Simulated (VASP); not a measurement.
# Zr6GeRu (P-3m1) in VASP: single point with PBE

Aim: the single point of Zr6GeRu with PBE.

Program: VASP 6.6.1. These are calculated values, not measurements. Logs are shortened: lines on timing, memory, paths and dates and some standing lists are left out, and cuts for length are marked.

### Step 1. The cell of the first run

Symmetry: P-3m1, No. 164, trigonal system. Conventional cell: a = 7.154 Å, b = 7.154 Å, c = 4.963 Å, α = 90.00°, β = 90.00°, γ = 120.00°. Zr (site symmetry m) has 1 Ru at 2.63 Å and 1 Ge at 2.71 Å and 6 Zr at 3.06 to 3.54 Å within 3.6 Å. Within 3.3 Å of Ge (site symmetry -3m) lie 2 Ru at 2.48 Å and 6 Zr at 2.71 Å. Within 3.3 Å of Ru (site symmetry -3m) lie 2 Ge at 2.48 Å and 6 Zr at 2.63 Å.

The cell was generated, and may not be a known phase.

### Step 2. Single point, PBE

The input, INCAR:

```
PREC = Accurate ; ENCUT = 500
EDIFF = 1E-6 ; ISMEAR = 0
SIGMA = 0.2 ; LREAL = F
LASPH = T ; NELM = 120
ALGO = Normal ; ISIF = 2
LWAVE = F ; LCHARG = T
GGA = PE ; LELF = T
LVHAR = T ; NBANDS = 60
GGA_COMPAT = F
```

The input, KPOINTS:

```
regular mesh
0
Gamma
  3 3 3
```

The input, POSCAR:

```
Zr6GeRu
1.0
    7.1535021978      0.0000000034      0.0000000000
   -3.5767511019      6.1951146277      0.0000000000
    0.0000000000      0.0000000000      4.9627406953
Zr Ge Ru
6 1 1
Direct
    0.8092377270      0.1907622730      0.2653579580
    0.8092377270      0.6184754540      0.2653579580
    0.3815245460      0.1907622730      0.2653579580
    0.1907622730      0.8092377270      0.7346420420
    0.6184754540      0.8092377270      0.7346420420
    0.1907622730      0.3815245460      0.7346420420
    0.0000000000      0.0000000000      0.0000000000
    0.0000000000      0.0000000000      0.5000000000
```

Potentials or basis: VASP PAW PBE potentials, release 64 (Zr_sv, Ge_d, Ru_pv).

Started as:

```
cat potpaw_PBE.64/Zr_sv/POTCAR potpaw_PBE.64/Ge_d/POTCAR potpaw_PBE.64/Ru_pv/POTCAR > POTCAR
mpirun -np 1 vasp_std > vasp.out
```

OUTCAR:

```text
PREC = Accurate
   ENCUT = 500
   EDIFF = 1E-6
   ISMEAR = 0
   LREAL = F
   LASPH = T
   NELM = 120
   ISIF = 2
   GGA = PE

 ion  position               nearest neighbor table
   1  0.809  0.191  0.265-   8 2.63   7 2.71   3 3.06   2 3.06   6 3.32   5 3.32   6 3.54   5 3.54

   2  0.809  0.618  0.265-   8 2.63   7 2.71   3 3.06   1 3.06   4 3.32   5 3.32   4 3.54   5 3.54

   3  0.382  0.191  0.265-   8 2.63   7 2.71   1 3.06   2 3.06   6 3.32   4 3.32   6 3.54   4 3.54

   4  0.191  0.809  0.735-   8 2.63   7 2.71   5 3.06   6 3.06   2 3.32   3 3.32   2 3.54   3 3.54

   5  0.618  0.809  0.735-   8 2.63   7 2.71   4 3.06   6 3.06   2 3.32   1 3.32   2 3.54   1 3.54

   6  0.191  0.382  0.735-   8 2.63   7 2.71   5 3.06   4 3.06   1 3.32   3 3.32   1 3.54   3 3.54

   7  0.000  0.000  0.000-   8 2.48   8 2.48   3 2.71   5 2.71   4 2.71   1 2.71   2 2.71   6 2.71

   8  0.000  0.000  0.500-   7 2.48   7 2.48   3 2.63   5 2.63   4 2.63   1 2.63   2 2.63   6 2.63

  LATTYP: Found a hexagonal cell.
 ALAT       =     7.1535021978
 C/A-ratio  =     0.6937497967

  Lattice vectors:

 A1 = (   7.1535021978,   0.0000000034,   0.0000000000)
 A2 = (  -3.5767511019,   6.1951146277,   0.0000000000)
 A3 = (   0.0000000000,   0.0000000000,   4.9627406953)

Analysis of symmetry for initial positions (statically):
=====================================================================
 Subroutine PRICEL returns:
 Original cell was already a primitive cell.

 Routine SETGRP: Setting up the symmetry group for a
 hexagonal supercell.

 Subroutine GETGRP returns: Found 12 space group operations
 (whereof 12 operations were pure point group operations)
 out of a pool of 24 trial point group operations.

The static configuration has the point symmetry D_3d.

Analysis of symmetry for dynamics (positions and initial velocities):
=====================================================================
 Subroutine PRICEL returns:
 Original cell was already a primitive cell.

 Routine SETGRP: Setting up the symmetry group for a
 hexagonal supercell.

 Subroutine GETGRP returns: Found 12 space group operations
 (whereof 12 operations were pure point group operations)
 out of a pool of 24 trial point group operations.

The dynamic configuration has the point symmetry D_3d.

 Subroutine INISYM returns: Found 12 space group operations
 (whereof 12 operations are pure point group operations),
 and found     1 'primitive' translations

----------------------------------------------------------------------------------------

                                     Primitive cell

  volume of cell :     219.9326

  direct lattice vectors                    reciprocal lattice vectors
     7.153502198  0.000000003  0.000000000     0.139791667  0.080708757  0.000000000
    -3.576751102  6.195114628  0.000000000    -0.000000000  0.161417514  0.000000000
     0.000000000  0.000000000  4.962740695     0.000000000  0.000000000  0.201501562

  length of vectors
     7.153502198  7.153502198  4.962740695     0.161417514  0.161417514  0.201501562

  position of ions in fractional coordinates (direct lattice)
     0.809237727  0.190762273  0.265357958
     0.809237727  0.618475454  0.265357958
     0.381524546  0.190762273  0.265357958
     0.190762273  0.809237727  0.734642042
     0.618475454  0.809237727  0.734642042
     0.190762273  0.381524546  0.734642042
     0.000000000  0.000000000  0.000000000
     0.000000000  0.000000000  0.500000000

  ion indices of the primitive-cell ions
   primitive index   ion index
                 1           1
                 2           2
                 3           3
                 4           4
                 5           5
                 6           6
                 7           7
                 8           8

----------------------------------------------------------------------------------------

 KPOINTS: regular mesh

Automatic generation of k-mesh.
 Grid dimensions read from file:
 generate k-points for:    3    3    3

 Generating k-lattice:

  Cartesian coordinates                     Fractional coordinates (reciprocal lattice)
     0.046597222  0.026902919  0.000000000     0.333333333  0.000000000  0.000000000
    -0.000000000  0.053805838  0.000000000     0.000000000  0.333333333  0.000000000
     0.000000000  0.000000000  0.067167187     0.000000000  0.000000000  0.333333333

  Length of vectors
     0.053805838  0.053805838  0.067167187

  Shift w.r.t. Gamma in fractional coordinates (k-lattice)
     0.000000000  0.000000000  0.000000000

 Subroutine IBZKPT returns following result:
 ===========================================

 Found      7 irreducible k-points:

 Following reciprocal coordinates:
            Coordinates               Weight
  0.000000  0.000000  0.000000      1.000000
  0.333333 -0.000000  0.000000      6.000000
  0.333333  0.333333  0.000000      2.000000
  0.000000  0.000000  0.333333      2.000000
  0.333333 -0.000000  0.333333      6.000000
 -0.000000  0.333333  0.333333      6.000000
  0.333333  0.333333  0.333333      4.000000
   k-points           NKPTS =      7   k-points in BZ     NKDIM =      7   number of bands    NBANDS=     60
   number of dos      NEDOS =    301   number of ions     NIONS =      8
   total plane-waves  NPLWV = 104976
   dimension x,y,z NGX =    54 NGY =   54 NGZ =   36
   dimension x,y,z NGXF=   108 NGYF=  108 NGZF=   72
   ions per type =               6   1   1
   NGX,Y,Z   is equivalent  to a cutoff of  12.55, 12.55, 12.06 a.u.
   NGXF,Y,Z  is equivalent  to a cutoff of  25.10, 25.10, 24.12 a.u.
 SYSTEM =  unknown system
   PREC   = accura    normal or accurate (medium, high low for compatibility)
   ISTART =      0    job   : 0-new  1-cont  2-samecut
   ICHARG =      2    charge: 1-file 2-atom 10-const
   ISPIN  =      1    spin polarized calculation?
   LNONCOLLINEAR =      F non collinear calculations
   LSORBIT =      F    spin-orbit coupling
   LASPH  =      T    aspherical Exc in radial PAW
   ENCUT  =  500.0 eV  36.75 Ry    6.06 a.u.  13.04 13.04  9.05*2*pi/ulx,y,z
   NELM   =    120;   NELMIN=  2; NELMDL= -5     # of ELM steps
   EDIFF  = 0.1E-05   stopping-criterion for ELM
   LREAL  =      F    real-space projection
   EDIFFG = 0.1E-04   stopping-criterion for IOM
   NSW    =      0    number of steps for IOM
   IBRION =     -1    ionic relax: 0-MD 1-quasi-New 2-CG
   NFREE  =      0    steps in history (QN), initial steepest desc. (CG)
   ISIF   =      2    stress and relaxation
   ISYM   =      2    0-nonsym 1-usesym 2-fastsym
   POTIM  = 0.5000    time-step for ionic-motion
   TEBEG  =    0.0;   TEEND  =   0.0 temperature during run
   PSTRESS=    0.0 pullay stress
   NELECT =     100.0000    total number of electrons
   NUPDOWN=      -1.0000    fix difference up-down
   EMIN   =  10.00;   EMAX   =-10.00  energy-range for DOS
   EFERMI =   0.00;   METHOD = LEGACY
   ISMEAR =     0;   SIGMA  =   0.20  broadening in eV -4-tet -1-fermi 0-gaus
   EFERMI_NEDOS =   21; number of points for ismear=-14 and -15
   IALGO  =     38    algorithm
   IMIX   =      4    mixing-type and parameters
     AMIX     =   0.40;   BMIX     =  1.00
     AMIX_MAG =   1.60;   BMIX_MAG =  1.00
  volume/ion in A,a.u.               =      27.49       185.52
  Fermi-wavevector in a.u.,A,eV,Ry     =   1.258862  2.378905 21.561624  1.584735
  Thomas-Fermi vector in A             =   2.392451
   LORBIT       =      0    0 simple, 1 ext, 2 COOP (PROOUT), +10 PAW based schemes
   GGA     = PE    functional components
   LHFCALC =     F    Hartree Fock is set to
   AEXX    =    0.0000 exact exchange contribution
   IVDW    =     0    specifies the selected vdW correction
   LEPSILON=     F    determine dielectric tensor
   LRPA    =     F    only Hartree local field effects (RPA)
 non-spin polarized calculation
 Gauss-broadening in eV      SIGMA  =   0.20
  energy-cutoff  :      500.00
  volume of cell :      219.93
 maximum number of plane-waves:      5601
 NGX is ok and might be reduce to    54

 number of electron     100.0000024 magnetization

 Free energy of the ion-electron system (eV)
  ---------------------------------------------------
  ext. energy  EPLUGINS =         0.00000000
  ---------------------------------------------------
  free energy    TOTEN  =       -60.02924907 eV

  energy without entropy =      -59.77915035  energy(sigma->0) =      -59.90419971

 E-fermi :   6.1607     XC(G=0):  -9.9405

 val. band max:        6.0969729419   @ k =   0.3333  -0.0000   0.0000
 cond. band min:       6.1816822000   @ k =   0.3333   0.3333   0.0000
 fundamental gap:      0.0847092581
 Fermi energy:         6.1607268060

 k-point     1 :       0.0000    0.0000    0.0000
  band No.  band energies     occupation
      1     -42.8603      2.00000
      2     -42.8188      2.00000
      3     -42.7939      2.00000
      4     -42.7939      2.00000
      5     -42.7685      2.00000
      6     -42.7685      2.00000
[... 52 lines left out ...]
     59       8.1085      0.00000
     60       8.1180      0.00000

 k-point     2 :       0.3333   -0.0000    0.0000
  band No.  band energies     occupation
      1     -42.8540      2.00000
      2     -42.8282      2.00000
      3     -42.7952      2.00000
      4     -42.7941      2.00000
      5     -42.7682      2.00000
      6     -42.7641      2.00000
[... 52 lines left out ...]
     59       7.5576      0.00000
     60       7.8533      0.00000

 k-point     3 :       0.3333    0.3333    0.0000
  band No.  band energies     occupation
      1     -42.8423      2.00000
      2     -42.8423      2.00000
      3     -42.8017      2.00000
      4     -42.7784      2.00000
      5     -42.7784      2.00000
      6     -42.7606      2.00000
[... 241 lines left out ...]
     59       7.8381      0.00000
     60       7.9246      0.00000

 k-point     7 :       0.3333    0.3333    0.3333
  band No.  band energies     occupation
      1     -42.8407      2.00000
      2     -42.8407      2.00000
      3     -42.7930      2.00000
      4     -42.7799      2.00000
      5     -42.7799      2.00000
      6     -42.7693      2.00000
[... 52 lines left out ...]
     59       7.6801      0.00000
     60       7.9531      0.00000

------------------------ aborting loop because EDIFF is reached ----------------------------------------

  FORCE on cell =-STRESS in cart. coord.  units (eV):
  Direction    XX          YY          ZZ          XY          YZ          ZX
  --------------------------------------------------------------------------------------
  -------------------------------------------------------------------------------------
  Total        0.3841785      0.3841785      0.0882792     -0.0000000     -0.0000000      0.0000000
  in kB        2.7986850      2.7986850      0.6431013     -0.0000000     -0.0000000      0.0000000
  external PRESSURE =       2.0801571 kB  Pullay stress =       0.0000000 kB

 VOLUME and BASIS-vectors are now :
 -----------------------------------------------------------------------------
  energy-cutoff  :      500.00
  volume of cell :      219.93
      direct lattice vectors                 reciprocal lattice vectors
     7.153502198  0.000000003  0.000000000     0.139791667  0.080708757  0.000000000
    -3.576751102  6.195114628  0.000000000    -0.000000000  0.161417514  0.000000000
     0.000000000  0.000000000  4.962740695     0.000000000  0.000000000  0.201501562

 POSITION                                       TOTAL-FORCE (eV/Angst)
 -----------------------------------------------------------------------------------
      5.10657      1.18179      1.31690        -0.009819      0.005669     -0.004453
      3.57675      3.83153      1.31690         0.000000     -0.011338     -0.004453
      2.04693      1.18179      1.31690         0.009819      0.005669     -0.004453
     -1.52982      5.01332      3.64584         0.009819     -0.005669      0.004453
      1.52982      5.01332      3.64584        -0.009819     -0.005669      0.004453
     -0.00000      2.36359      3.64584        -0.000000      0.011338      0.004453
      0.00000      0.00000      0.00000        -0.000000     -0.000000      0.000000
      0.00000      0.00000      2.48137        -0.000000     -0.000000      0.000000
 -----------------------------------------------------------------------------------
    total drift:                                0.000000      0.000000     -0.000000

  FREE ENERGIE OF THE ION-ELECTRON SYSTEM (eV)
  ---------------------------------------------------
  free  energy   TOTEN  =       -60.0292490682 eV

  energy  without entropy=      -59.7791503513  energy(sigma->0) =      -59.90419971
```

Wall time 2.1 min (1 thread of Intel Xeon 8481C, shared host); peak memory 0.35 GiB.

What came out:

- Free energy: -60.0292 eV
- Pressure: 0.2 GPa
- Largest force: 0.012 eV/Å
- Band gap on the k mesh: zero (bands 50 and 51 overlap by 0.43 eV)

Forces in eV/Å, atoms in the order of the input:
```
Zr  -0.010  0.006 -0.004
Zr   0.000 -0.011 -0.004
Zr   0.010  0.006 -0.004
Zr   0.010 -0.006  0.004
Zr  -0.010 -0.006  0.004
Zr   0.000  0.011  0.004
Ge   0.000  0.000  0.000
Ru   0.000  0.000  0.000
```

Caveat: the k points lie up to 0.42 Å⁻¹ apart.

The gap in the log of VASP goes by the Fermi energy; the results here count the filled bands.